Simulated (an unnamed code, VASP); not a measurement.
# One calculation of S, two programs

INCAR

```
ALGO = Normal
EDIFF = 1E-7
ENCUT = 520
GGA = PE
ISIF = 2
ISMEAR = 0
LASPH = True
LCHARG = True
LELF = True
LREAL = False
LVHAR = True
LWAVE = False
NBANDS = 9
NELM = 80
PREC = Accurate
SIGMA = 0.1
```

File KPOINTS:

```
k-points
0
Gamma
  8 8 8
```

POSCAR

```
S
1.0
    0.0000000000      3.0134760300      3.1764690500
    1.3833976900      0.0000000000      3.1764690500
    1.3833976900      3.0134760300      0.0000000000
S
1
Direct
    0.5000000000      0.5000000000      0.5000000000
```

Input for the unnamed code:

```yaml
crystal:
  lattice:
    - [0.0, 3.01347603, 3.17646905]
    - [1.38339769, 0.0, 3.17646905]
    - [1.38339769, 3.01347603, 0.0]
  atoms:
    - { symbol: S, position: [0.5, 0.5, 0.5] }
basis:
  ecutwfc: 420
kpoints:
  mp_grid: { grid: [8, 8, 8] }
hamiltonian:
  xc: pbe
scf:
  occupations: { method: gaussian, width: 0.1 }
  lower_state_search: "off"
output:
  forces: true
  stress: true
  eigenvalues: true
```

Alike in both runs: task single point; functional PBE; k mesh 8 × 8 × 8; occupations gaussian, width 0.1 eV; no spin polarisation.

```csv
,VASP,unnamed code
version,VASP 6.6.1,unnamed code
potentials or method,"VASP PAW PBE potentials, release 64 (S)","scalar-relativistic, plane waves, PAW"
plane-wave cutoff (eV),520,420
valence electrons in the cell,6,6
```

|  | VASP | unnamed code | unnamed code less VASP |
| --- | --- | --- | --- |
| gap on the k mesh at the Fermi level (eV) | none | none | - |
| pressure (GPa) | -11.8 | -11.8 | +0.04 |
| traceless stress, the component that is largest in VASP (GPa) | -8.34 | -8.34 | 0.000 |

A gap of «none» marks a metal or a gap that the smearing closes.

Cost of the runs:

- unnamed code: 1.2 s of wall time on 1 thread of an Arm Neoverse V2, started by `dft run input.yaml --threads 1 --pin off --max-ram 2560MiB --backend cpu --events-out ev --progress --plain --runs-dir out`.

Each run was timed once on a host shared with other jobs, which can slow it. A run may also have computed things that aren't shown. The unnamed code was a development build. These times show the scale of the cost.
